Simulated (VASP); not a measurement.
Wanted: the native input for a VASP 6.6.1 run.

```yaml
Task: single point
Functional: PBEsol
Potentials_or_basis: VASP PAW PBE potentials, release 64 (Cd)
Cutoff: 520 eV
k_mesh: 14 × 14 × 7
Occupations: fermi-dirac, width 0.05 eV
Spin: no spin polarisation
Dipole_correction: no
Further_INCAR_settings: ALGO = Normal; EDIFF = 1e-07; NBANDS = 19
```

The structure of Cd lies in POSCAR:

```
Cd
1.0
    2.9887691672      0.0000000000      0.0000000000
   -1.4943845836      2.5883500248      0.0000000000
    0.0000000000      0.0000000000      5.6363134261
Cd
2
Direct
    0.3333333333      0.6666666667      0.2500000000
    0.6666666667      0.3333333333      0.7500000000
```

These files were run (other wordings do the same):

INCAR

```
SYSTEM = Cd
ALGO     = Normal         ! electronic algorithm
EDIFF    = 1E-7           ! SCF threshold, eV
ENCUT    = 520            ! plane-wave cutoff, eV
GGA      = PS             ! functional
ISIF     = 2              ! what is computed and relaxed
ISMEAR   = -1             ! smearing method
LASPH    = .TRUE.         ! aspherical terms in the spheres
LCHARG   = .TRUE.         ! write CHGCAR
LELF     = .TRUE.         ! ELF
LREAL    = .FALSE.        ! projectors in reciprocal space
LVHAR    = .TRUE.       
LWAVE    = .FALSE.        ! write WAVECAR
NBANDS   = 19             ! bands
NELM     = 80             ! most SCF steps
PREC     = Accurate       ! precision mode
SIGMA    = 0.05           ! smearing width, eV
```

KPOINTS

```
k-points
0
G
  14 14 7
  0 0 0
```

Potentials or basis: VASP PAW PBE potentials, release 64 (Cd).

Run with:

```bash
$ cat potpaw_PBE.64/Cd/POTCAR > POTCAR
$ mpirun -np 1 vasp_std > vasp.out
```

It gave:

```json
{
  "Pressure": "-1.6 GPa",
  "Band gap on the k mesh": "zero (bands 12 and 13 overlap by 4.31 eV)"
}
```

Caveat: the PAW data sets were made with another functional, which shifts forces and pressure a little.

It took 35 s on 1 thread of Intel(R) Xeon(R) 6975P-C (Granite Rapids), on a shared host, peak memory 0.2 GiB.
